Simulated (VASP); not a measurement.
Wanted: the native input for a VASP 6.6.1 run.

```
Task                   : relaxation of cell and atoms
Functional             : PBE
Potentials or basis    : VASP PAW PBE potentials, release 64 (Ge_d, Pd)
Cutoff                 : 620 eV
k mesh                 : 6 × 6 × 4
Occupations            : gaussian, width 0.1 eV
Spin                   : no spin polarisation
Dipole correction      : no
Second try             : crashed
Further INCAR settings : ALGO = All; EDIFF = 1e-07; IBRION = 2; EDIFFG = -0.04; NSW = 90; ISIF = 3
```

The structure of Ge2Pd lies in POSCAR:

```
Ge2Pd
1.0
    3.5147710300      0.0000000000      0.0000000000
   -1.7573855200      3.0438810000      0.0000000000
    0.0000000000      0.0000000000      6.0322810400
Ge Pd
2 1
Direct
    0.0000000000      0.0000000000      0.2908737100
    0.0000000000      0.0000000000      0.7091262900
    0.0000000000      0.0000000000      0.0000000000
```

The cell was generated, and may not be a known phase.

The input as run:

INCAR

```
SYSTEM = Ge2Pd
ALGO = All
EDIFF = 1E-7
EDIFFG = -0.04
ENCUT = 620
GGA = PE
GGA_COMPAT = .FALSE.
IBRION = 2
ISEARCH = 1
ISIF = 3
ISMEAR = 0
KPAR = 4
LASPH = .TRUE.
LCHARG = .FALSE.
LREAL = .FALSE.
LWAVE = .FALSE.
NELM = 300
NELMIN = 4
NSW = 90
PREC = Accurate
SIGMA = 0.1
```

KPOINTS

```
k-points
0
G
  6 6 4
  0 0 0
```

Potentials or basis: VASP PAW PBE potentials, release 64 (Ge_d, Pd).

Command:

```sh
$ cat potpaw_PBE.64/Ge_d/POTCAR potpaw_PBE.64/Pd/POTCAR > POTCAR
$ mpirun -np 4 vasp_std > vasp.out
```

Results of the run:

| Quantity | Value |
| --- | --- |
| Relaxed volume | 18.16 Å³/atom |
| Relaxed cell | a = 2.829 Å, b = 2.829 Å, c = 7.860 Å, α = 90.00°, β = 90.00°, γ = 120.00° |
| Space group after relaxing (to 0.1 Å) | P6/mmm (No. 191) |
| Pressure after relaxing | 0.1 GPa |
| Largest force after relaxing | 0.027 eV/Å |
| Band gap on the k mesh | zero (bands 19 and 20 overlap by 2.69 eV) |

Caveat: the volume moved by over 15 % at a fixed basis, so the end points are rough.

Wall time 35 min on 4 MPI ranks on Intel(R) Xeon(R) Platinum 8259CL CPU @ 2.50GHz (Skylake/Cascade Lake) (shared host), peak memory 0.26 GiB a rank.
